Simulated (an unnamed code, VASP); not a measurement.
**CsH: VASP beside the unnamed code**

```xyz
2
Lattice="0.0000 3.4777 3.5352 3.4777 0.0000 3.5352 3.4777 3.4777 0.0000" Properties=species:S:1:pos:R:3 pbc="T T T"
Cs    0.0000    0.0000    0.0000
H     1.7388    1.7388    1.7676
```

Change from the starting cell: epitaxial_xy strain -0.5%.

Alike in both runs: task single point; functional r2SCAN; k mesh 6 × 6 × 6; no spin polarisation.

|  | VASP | unnamed code |
| --- | --- | --- |
| version | VASP 6.6.1 | unnamed code |
| potentials or method | VASP PAW PBE potentials, release 64 (Cs_sv, H) | plane waves, PAW |
| plane-wave cutoff (eV) | 520 | 500 |
| occupations | gaussian, width 0.01 eV | fixed |
| valence electrons in the cell | 10 | 10 |

|  | VASP | unnamed code | unnamed code less VASP |
| --- | --- | --- | --- |
| gap on the k mesh at the Fermi level (eV) | 3.14 | 3.14 | +0.004 |
| pressure (GPa) | 0.0 | 0.0 | 0.00 |

VASP's potentials were made for PBE, not for r2SCAN.

Spin-orbit coupling is off throughout.

Run times:

- unnamed code: 4.3 s of wall time on 2 threads of an Intel Xeon Platinum 8375C (Ice Lake), started by `dft run input.yaml --threads 2 --pin off --max-ram 2211MiB --backend cpu --events-out ev --progress --plain --runs-dir out`.

Each run was timed once on a shared host, so it is rough. A run may also have computed things that aren't shown. The unnamed code was a development build. These times show the scale of the cost.
